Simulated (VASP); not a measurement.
Input of a VASP 6.6.1 run:

The input INCAR:

```
SYSTEM = RbTl2N
PREC     = Accurate       ! precision mode
ENCUT    = 600            ! plane-wave cutoff, eV
EDIFF    = 1E-6           ! SCF threshold, eV
ISMEAR   = 0              ! smearing method
SIGMA    = 0.15           ! smearing width, eV
LREAL    = .FALSE.        ! projectors in reciprocal space
LASPH    = .TRUE.         ! aspherical terms in the spheres
NELM     = 120            ! most SCF steps
ALGO     = Normal         ! electronic algorithm
ISIF     = 2              ! what is computed and relaxed
LWAVE    = .FALSE.        ! write WAVECAR
LCHARG   = .FALSE.        ! write CHGCAR
GGA      = PE             ! functional
NBANDS   = 28             ! bands
GGA_COMPAT= .FALSE.
```

KPOINTS

```
regular mesh
0
G
  3 3 3
  0 0 0
```

Contents of POSCAR:

```
RbTl2N
1.0
    3.4299755296      1.9802972953      3.8604752261
   -3.4299755296      1.9802972953      3.8604752261
    0.0000000000     -3.9605945906      3.8604752261
Rb Tl N
1 2 1
Direct
    0.5000000000      0.5000000000      0.5000000000
    0.8173807111      0.8173807111      0.8173807111
    0.1826192889      0.1826192889      0.1826192889
    0.0000000000      0.0000000000      0.0000000000
```

Potentials or basis: VASP PAW PBE potentials, release 64 (Rb_sv, Tl_d, N).

Launch:

```sh
$ cat potpaw_PBE.64/Rb_sv/POTCAR potpaw_PBE.64/Tl_d/POTCAR potpaw_PBE.64/N/POTCAR > POTCAR
$ mpirun -np 1 vasp_std > vasp.out
```

Question: Estimate the pressure.

Answer: 0.3 GPa.

Question: Estimate the largest force.

Answer: 0.093 eV/Å.

Question: What does it give for the band gap on the k mesh?

Answer: 0.81 eV (least direct gap 0.87 eV).

Forces in eV/Å, atoms in the order of the input:
```
Rb   0.000  0.000  0.000
Tl   0.000  0.000 -0.093
Tl   0.000  0.000  0.093
N    0.000  0.000  0.000
```

Caveat: spin-orbit coupling is left out, which moves the levels of the heavy elements. A k mesh can miss the band edges.

The PBE single point behind this (4 atoms in its input) took 44 s on one MPI rank of Intel Xeon 8481C. The host was shared with other jobs.
